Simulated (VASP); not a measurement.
# SiC: vibrations by perturbation theory with PBEsol

SiC:

```
Si C
1.0
     3.07577    0.00000    0.00000
    -1.53789    2.66370    0.00000
     0.00000    0.00000    5.04753
Si C
2 2
Direct
  0.33333 0.66667 0.00459
  0.66667 0.33333 0.50459
  0.33333 0.66667 0.38041
  0.66667 0.33333 0.88041
```

```json
{
  "Program": "VASP 6.6.1",
  "Task": "vibrations by perturbation theory",
  "Functional": "PBEsol",
  "Potentials or basis": "VASP PAW PBE potentials, release 64 (Si, C)",
  "Cutoff": "520 eV",
  "k mesh": "8 × 8 × 4",
  "Occupations": "gaussian, width 0.01 eV",
  "Spin": "no spin polarisation",
  "Dipole correction": "no",
  "Further INCAR settings": "ALGO = Normal; EDIFF = 1e-08; IBRION = 8; NSW = 1"
}
```

```
Highest phonon frequency at Γ, LO-TO splitting left out : 828 cm⁻¹
```

Phonon frequencies in cm⁻¹ (negative: imaginary):
```csv
q point,frequencies
"(0.000, 0.000, 0.000)",0 0 0 253 253 591 759 759 762 792 792 828
```

It took 2.6 min on 1 thread of Intel(R) Xeon(R) Platinum 8375C CPU @ 2.90GHz (Ice Lake), with other jobs on the host, peak memory 0.3 GiB.
